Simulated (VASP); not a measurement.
Set up this calculation in VASP 6.6.1, as the native input.

```yaml
Task: single point
Functional: PBE
Potentials_or_basis: VASP PAW PBE potentials, release 64 (Ge_d, Br)
Cutoff: 500 eV
k_mesh: 6 × 6 × 6
Occupations: gaussian, width 0.1 eV
Spin: no spin polarisation
Dipole_correction: no
Further_INCAR_settings: ALGO = Normal; EDIFF = 1e-06; NBANDS = 18
```

The structure of GeBr lies in POSCAR:

```
GeBr
1.0
    0.0000000000      2.9235684400      2.9235684400
    2.9235684400      0.0000000000      2.9235684400
    2.9235684400      2.9235684400      0.0000000000
Ge Br
1 1
Direct
    0.0000000000      0.0000000000      0.0000000000
    0.5000000000      0.5000000000      0.5000000000
```

The cell was generated, and may not be a known phase.

The input as run:

INCAR

```
SYSTEM = GeBr
PREC = Accurate
ENCUT = 500
EDIFF = 1E-6
ISMEAR = 0
SIGMA = 0.1
LREAL = .False.
LASPH = .True.
NELM = 120
ALGO = Normal
ISIF = 2
LWAVE = .False.
LCHARG = .False.
GGA = PE
NBANDS = 18
GGA_COMPAT = .False.
```

KPOINTS

```
regular mesh
0
Gamma
  6 6 6
  0 0 0
```

Potentials or basis: VASP PAW PBE potentials, release 64 (Ge_d, Br).

Command:

```bash
$ cat potpaw_PBE.64/Ge_d/POTCAR potpaw_PBE.64/Br/POTCAR > POTCAR
$ mpirun -np 1 vasp_std > vasp.out
```

It gave:

```json
{
  "Pressure": "4.6 GPa",
  "Band gap on the k mesh": "zero (an odd number of electrons rules out a gap without spin polarisation)"
}
```

Caveat: the cell stands under pressure; an odd number of electrons without spin polarisation forces a metal; a magnetic or distorted state may lie lower.

Run time: 13 s on 1 thread of Intel Xeon 8481C (shared host), peak memory 0.17 GiB.
